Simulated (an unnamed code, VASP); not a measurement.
## Two plane-wave programs on NaAl2O3

```
Na Al O
1.0
     2.80320   -3.67358    0.00000
     2.80320    3.67358    0.00000
    -1.84637    0.00000    5.22337
Na Al O
1 2 3
Direct
  0.68969 0.68969 0.21695
  0.88095 0.27702 0.79211
  0.27702 0.88095 0.79211
  0.62666 0.16159 0.97031
  0.16159 0.62666 0.97031
  0.99114 0.99114 0.61266
```

Alike in both runs: task single point; functional PBE; k mesh 4 × 4 × 4; occupations gaussian, width 0.1 eV; collinear spin.

|  | VASP | unnamed code |
| --- | --- | --- |
| version | VASP 6.6.1 | unnamed code |
| potentials or method | VASP PAW PBE potentials, release 64 (Na_pv, Al, O) | scalar-relativistic, plane waves, PAW |
| plane-wave cutoff (eV) | 600 | 420 |
| valence electrons in the cell | 31 | 33 |

|  | VASP | unnamed code | unnamed code less VASP |
| --- | --- | --- | --- |
| gap on the k mesh at the Fermi level (eV) | none | none | - |
| pressure (GPa) | 2.3 | 2.3 | +0.01 |
| traceless stress, the component that is largest in VASP (GPa) | 1.89 | 1.78 | -0.105 |
| rms of the force components (eV/Å) | 0.038 | 0.035 | -0.0030 |
| net moment per atom (μB) | 0.00 | 0.00 | 0.000 |

Atom by atom the forces differ by 0.008 eV/Å (rms over components). A gap of «none» marks a metal or a gap that the smearing closes. The functional is the same, so the differences come from potentials, cutoffs and numerics. VASP's potentials hold 31 valence electrons a cell and the unnamed code's 33, so a difference there can come from the potentials and not from the codes. The unnamed code's warnings: seeded moment not kept.

The k mesh is coarse, so the values compare programs but aren't converged.

Run times:

|  | VASP | unnamed code |
| --- | --- | --- |
| wall time | not given | 40 s |
| run on | 1 core | 1 thread |
| processor | virtual AMD Turin | Arm Neoverse N1 |
| launch command | `mpirun -np 1 vasp_std > vasp.out` | `dft run input.yaml --threads 1 --pin off --max-ram 2560MiB --backend cpu --events-out ev --progress --plain --runs-dir out` |

Each run was timed once on a shared host, so it is rough. A run may also have computed things that aren't shown. The unnamed code was a development build. These times show the scale of the cost.
